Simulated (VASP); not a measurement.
# Si16Ni16H (a cell with a defect) in VASP: single point with PBE

Aim: the single point of Si16Ni16H (a cell with a defect) with PBE.

Everything below comes from runs of VASP 6.6.1. Logs are shortened: lines on timing, memory, paths and dates and some standing lists are left out, and cuts for length are marked.

### Step 1. The cell of the first run

The cell holds a defect, 33 atoms: a = 8.324 Å, b = 8.324 Å, c = 8.324 Å, α = 103.76°, β = 131.83°, γ = 95.47°.

### Step 2. Single point, PBE

INCAR reads:

```
SYSTEM = Si16Ni16H
ALGO     = Normal         ! electronic algorithm
EDIFF    = 1E-6           ! SCF threshold, eV
ENCUT    = 520            ! plane-wave cutoff, eV
GGA      = PE             ! functional
ISIF     = 2              ! what is computed and relaxed
ISMEAR   = 1              ! smearing method
LASPH    = .True.         ! aspherical terms in the spheres
LCHARG   = .False.        ! write CHGCAR
LREAL    = Auto         
LWAVE    = .False.        ! write WAVECAR
NBANDS   = 134            ! bands
NELM     = 100            ! most SCF steps
PREC     = Accurate       ! precision mode
SIGMA    = 0.1            ! smearing width, eV
```

KPOINTS reads:

```
k-points
0
Gamma
  3 2 3
  0 0 0
```

POSCAR reads:

```
Si16Ni16H
1.0
   -5.1384090900      3.3970616900      5.5985037400
    5.1384090900     -3.3970616900      5.5985037400
    5.1384090900      3.3970616900     -5.5985037400
Si Ni H
16 16 1
Direct
    0.1687574986      0.2089361524      0.7919972055
    0.1468976378      0.7004213059      0.2844899903
    0.6632387976      0.2074602915      0.2884508400
    0.6655052153      0.7050093508      0.7882841790
    0.3317383269      0.3023153646      0.2198715979
    0.3309507268      0.7962662280      0.7172670635
    0.8297066345      0.2990553673      0.7187390552
    0.8277073169      0.7998444271      0.2196430659
    0.3276335678      0.1230041721      0.5405051444
    0.3277969908      0.6196999016      0.0333897957
    0.8284720184      0.1198034952      0.0392445946
    0.8279680424      0.6223375874      0.5424516324
    0.1647537269      0.3850385336      0.4685437661
    0.1646612194      0.8845147568      0.9695952488
    0.6642047384      0.3822260652      0.9677378134
    0.6867524769      0.8981995617      0.4746339450
    0.4660321580      0.0999439882      0.8824723178
    0.4620768994      0.6042912957      0.3779528293
    0.9646084608      0.1011656288      0.3832009991
    0.9678705582      0.6011166728      0.8863010746
    0.0284058817      0.4023122375      0.1245370252
    0.0396641599      0.9061390875      0.6330537913
    0.5285958567      0.4044423240      0.6248390474
    0.5266845195      0.9054513058      0.1208783286
    0.0263221039      0.4122017159      0.6314712662
    0.0266412527      0.9137491112      0.1341942427
    0.5302356589      0.4158279175      0.1359757010
    0.5278963851      0.9114697249      0.6300557638
    0.4634702502      0.0940194125      0.3732545442
    0.4681983320      0.5911377485      0.8746222627
    0.9682204572      0.0931153467      0.8764162167
    0.9622931208      0.5908966409      0.3752328814
    0.4135162491      0.8341911833      0.3725203775
```

Potentials or basis: VASP PAW PBE potentials, release 64 (Si, Ni, H).

Command:

```bash
$ cat potpaw_PBE.64/Si/POTCAR potpaw_PBE.64/Ni/POTCAR potpaw_PBE.64/H/POTCAR > POTCAR
$ mpirun -np 1 vasp_std > vasp.out
```

OUTCAR:

```text
SYSTEM = Si16Ni16H
   EDIFF = 1E-6
   ENCUT = 520
   GGA = PE
   ISIF = 2
   ISMEAR = 1
   LASPH = .True.
   LREAL = Auto
   NELM = 100
   PREC = Accurate

 ion  position               nearest neighbor table
   1  0.169  0.209  0.792-  22 2.29  27 2.32  25 2.32  17 2.40  31 2.41  19 2.41   5 2.68   7 2.69
                            10 3.13   9 3.13
   2  0.147  0.700  0.284-  33 1.92  21 2.26  32 2.32  26 2.33  20 2.40  28 2.41  18 2.47   8 2.60
                             6 2.65
   3  0.663  0.207  0.288-  24 2.29  27 2.32  25 2.32  29 2.40  17 2.41  19 2.41   5 2.66   7 2.69
[... 44 lines left out ...]
                            32 2.68  30 2.73
  26  0.027  0.914  0.134-  14 2.29   4 2.33   2 2.33  11 2.39   8 2.40   9 2.41  19 2.65  20 2.67
                            29 2.71  31 2.71
  27  0.530  0.416  0.136-  15 2.29   3 2.32   1 2.32   5 2.38  10 2.40  12 2.40  18 2.65  32 2.66
                            17 2.69  30 2.70
  28  0.528  0.911  0.630-  33 1.56   4 2.33  16 2.38   6 2.40   2 2.41  11 2.42   9 2.44  18 2.62
                            17 2.68  29 2.71  31 2.71
  29  0.463  0.094  0.373-   9 2.29   5 2.32   7 2.34   3 2.40  14 2.40  16 2.44  23 2.65  24 2.69
                            26 2.71  28 2.71
  30  0.468  0.591  0.875-  10 2.27   6 2.32   8 2.32   4 2.39  13 2.40  15 2.40  23 2.65  24 2.68
                            27 2.70  25 2.73
  31  0.968  0.093  0.876-  11 2.29   7 2.33   5 2.33  16 2.36  14 2.40   1 2.41  21 2.64  22 2.68
                            26 2.71  28 2.71
  32  0.962  0.591  0.375-  12 2.28   2 2.32   8 2.34   6 2.34  13 2.41  15 2.41  22 2.66  27 2.66
                            25 2.68  21 2.69
  33  0.414  0.834  0.373-  28 1.56  16 1.78   2 1.92

  LATTYP: Found a body centered orthorhombic cell.
 ALAT       =     6.7941233800
 B/A-ratio  =     1.5126039969
 C/A-ratio  =     1.6480430004

  Lattice vectors:

 A1 = (   5.1384090900,   3.3970616900,   5.5985037400)
 A2 = (  -5.1384090900,  -3.3970616900,   5.5985037400)
 A3 = (   5.1384090900,  -3.3970616900,  -5.5985037400)

Analysis of symmetry for initial positions (statically):
=====================================================================
 Subroutine PRICEL returns:
 Original cell was already a primitive cell.

 Routine SETGRP: Setting up the symmetry group for a
 body centered orthorhombic supercell.

 Subroutine GETGRP returns: Found  1 space group operations
 (whereof  1 operations were pure point group operations)
 out of a pool of  8 trial point group operations.

The static configuration has the point symmetry C_1 .

Analysis of symmetry for dynamics (positions and initial velocities):
[... 186 lines left out ...]
   ISIF   =      2    stress and relaxation
   ISYM   =      2    0-nonsym 1-usesym 2-fastsym
   POTIM  = 0.5000    time-step for ionic-motion
   TEBEG  =    0.0;   TEEND  =   0.0 temperature during run
   PSTRESS=    0.0 pullay stress
   NELECT =     225.0000    total number of electrons
   NUPDOWN=      -1.0000    fix difference up-down
   EMIN   =  10.00;   EMAX   =-10.00  energy-range for DOS
   EFERMI =   0.00;   METHOD = LEGACY
   ISMEAR =     1;   SIGMA  =   0.10  broadening in eV -4-tet -1-fermi 0-gaus
   EFERMI_NEDOS =   21; number of points for ismear=-14 and -15
   IALGO  =     38    algorithm
   IMIX   =      4    mixing-type and parameters
     AMIX     =   0.40;   BMIX     =  1.00
     AMIX_MAG =   1.60;   BMIX_MAG =  1.00
  volume/ion in A,a.u.               =      11.85        79.94
  Fermi-wavevector in a.u.,A,eV,Ry     =   1.361803  2.573435 25.232108  1.854508
  Thomas-Fermi vector in A             =   2.488348
   LORBIT       =      0    0 simple, 1 ext, 2 COOP (PROOUT), +10 PAW based schemes
   GGA     = PE    functional components
   LHFCALC =     F    Hartree Fock is set to
   AEXX    =    0.0000 exact exchange contribution
   IVDW    =     0    specifies the selected vdW correction
   LEPSILON=     F    determine dielectric tensor
   LRPA    =     F    only Hartree local field effects (RPA)
 non-spin polarized calculation
 Methfessel and Paxton  Order N= 1 SIGMA  =   0.10
  energy-cutoff  :      520.00
  volume of cell :      390.90
 maximum number of plane-waves:     10544
 NGX is ok and might be reduce to    64
   NGX = 31   NGY = 31   NGZ = 31

 number of electron     225.0000002 magnetization

 Free energy of the ion-electron system (eV)
  ---------------------------------------------------
  ext. energy  EPLUGINS =         0.00000000
  ---------------------------------------------------
  free energy    TOTEN  =      -192.34244415 eV

  energy without entropy =     -192.33456245  energy(sigma->0) =     -192.33981692

 E-fermi :  10.5112     XC(G=0): -12.1985

 val. band max:       10.5100305621   @ k =  -0.3333   0.5000   0.3333
 cond. band min:      10.5112034752   @ k =   0.0000   0.0000   0.0000
 fundamental gap:      0.0011729131
 Fermi energy:        10.5111910203

 k-point     1 :       0.0000    0.0000    0.0000
  band No.  band energies     occupation
      1      -2.7268      2.00000
      2      -0.9285      2.00000
      3      -0.7292      2.00000
      4       0.0854      2.00000
      5       0.5677      2.00000
      6       0.7784      2.00000
[... 1259 lines left out ...]
    123      12.5816      0.00000
    124      12.6981      0.00000
 [bands above 124 left out]

------------------------ aborting loop because EDIFF is reached ----------------------------------------

  FORCE on cell =-STRESS in cart. coord.  units (eV):
  Direction    XX          YY          ZZ          XY          YZ          ZX
  --------------------------------------------------------------------------------------
  -------------------------------------------------------------------------------------
  Total        5.6276696      3.0307476      2.1754646     -1.2281741      0.8301321     -1.0294857
  in kB       23.0661495     12.4221359      8.9165846     -5.0339213      3.4024654     -4.2195568
  external PRESSURE =      14.8016233 kB  Pullay stress =       0.0000000 kB

 VOLUME and BASIS-vectors are now :
 -----------------------------------------------------------------------------
  energy-cutoff  :      520.00
  volume of cell :      390.90
      direct lattice vectors                 reciprocal lattice vectors
    -5.138409090  3.397061690  5.598503740     0.000000000  0.147186023  0.089309577
     5.138409090 -3.397061690  5.598503740     0.097306382  0.000000000  0.089309577
     5.138409090  3.397061690 -5.598503740     0.097306382  0.147186023  0.000000000

 POSITION                                       TOTAL-FORCE (eV/Angst)
 -----------------------------------------------------------------------------------
      4.27606      2.55397     -2.31948        -0.005912     -0.010184     -0.001378
      4.30606     -0.91392      3.15100         0.020635     -0.019602     -0.005965
     -0.85980      2.52819      3.25972         0.000042      0.007406     -0.002209
      4.25351      2.54365      3.25962         0.017651      0.020527      0.001986
      0.97860      0.84687      2.31880        -0.018211     -0.000291     -0.014748
      6.07659      0.85590      2.29511         0.006377     -0.014181      0.006344
[... 25 lines left out ...]
      0.01971      2.53635      6.59480        -0.011901     -0.007894     -0.012977
      4.07576     -0.16358      4.89974        -0.045717     -0.001460     -0.095598
 -----------------------------------------------------------------------------------
    total drift:                               -0.004907     -0.004120      0.000260

  FREE ENERGIE OF THE ION-ELECTRON SYSTEM (eV)
  ---------------------------------------------------
  free  energy   TOTEN  =      -192.3424441533 eV

  energy  without entropy=     -192.3345624532  energy(sigma->0) =     -192.33981692
```

stdout:

```text
POSCAR found type information on POSCAR SiNiH
 POSCAR found :  3 types and      33 ions
 scaLAPACK will be used
 LDA part: xc-table for (Slater+PW92), standard interpolation
 -----------------------------------------------------------------------------
|                                                                             |
|           W    W    AA    RRRRR   N    N  II  N    N   GGGG   !!!           |
|           W    W   A  A   R    R  NN   N  II  NN   N  G    G  !!!           |
|           W    W  A    A  R    R  N N  N  II  N N  N  G       !!!           |
|           W WW W  AAAAAA  RRRRR   N  N N  II  N  N N  G  GGG   !            |
|           WW  WW  A    A  R   R   N   NN  II  N   NN  G    G                |
|           W    W  A    A  R    R  N    N  II  N    N   GGGG   !!!           |
|                                                                             |
|     Your reciprocal lattice and k-lattice belong to different lattice       |
|     classes:                                                                |
|                                                                             |
|        The reciprocal lattice is face-centered orthorhombic,                |
|        whereas your k-lattice is triclinic.                                 |
|                                                                             |
|     Results are often still useful ...                                      |
|                                                                             |
 -----------------------------------------------------------------------------

 POSCAR, INCAR and KPOINTS ok, starting setup
 FFT: planning ... GRIDC
 FFT: planning ... GRID_SOFT
 FFT: planning ... GRID
 WAVECAR not read
 entering main loop
```

It took 81 min on 1 thread of Intel Xeon 8259CL, shared host; peak memory 0.78 GiB.

What came out:

```
Free energy            : -192.3424 eV
Pressure               : 1.5 GPa
Largest force          : 0.106 eV/Å
Band gap on the k mesh : zero (an odd number of electrons rules out a gap without spin polarisation)
```

Forces in eV/Å, atoms in the order of the input:
```
Si  -0.006 -0.010 -0.001
Si   0.021 -0.020 -0.006
Si   0.000  0.007 -0.002
Si   0.018  0.021  0.002
Si  -0.018  0.000 -0.015
Si   0.006 -0.014  0.006
Si  -0.012 -0.002  0.010
Si   0.007 -0.015  0.006
Si   0.004 -0.002  0.000
Si   0.003  0.009  0.001
Si   0.008  0.004  0.008
Si   0.000  0.009  0.018
Si   0.000 -0.006  0.012
Si   0.003 -0.012  0.012
Si  -0.007  0.001  0.008
Si  -0.026  0.001 -0.006
Ni   0.016 -0.001  0.009
Ni  -0.018  0.022 -0.005
Ni   0.006 -0.006  0.011
Ni   0.015  0.001  0.005
Ni  -0.007 -0.002  0.010
Ni  -0.006 -0.003  0.006
Ni  -0.017 -0.003  0.015
Ni  -0.007  0.001 -0.004
Ni   0.011 -0.003  0.008
Ni   0.007  0.000  0.005
Ni  -0.001 -0.001  0.004
Ni   0.091  0.044 -0.018
Ni  -0.011  0.000  0.006
Ni  -0.008 -0.007 -0.002
Ni  -0.013 -0.005  0.004
Ni  -0.012 -0.008 -0.013
H   -0.046 -0.001 -0.096
```

Stress tensor (GPa, compression positive):
```
 2.31 -0.50 -0.42
-0.50  1.24  0.34
-0.42  0.34  0.89
```

Levels at points of the mesh, in eV from the Fermi level:
```
           k point  band 110  band 111  band 112  band 113  band 114  band 115
(0.00, 0.00, 0.00)     -1.07     -0.04      0.00      0.19      0.25      0.28
(0.00, 0.50, 0.00)     -0.67     -0.21     -0.07      0.12      0.19      0.20
```

Caveat: the k points lie up to 0.41 Å⁻¹ apart, too coarse for converged energies and pressures of a metal; an odd number of electrons without spin polarisation forces a metal; a magnetic or distorted state may lie lower.
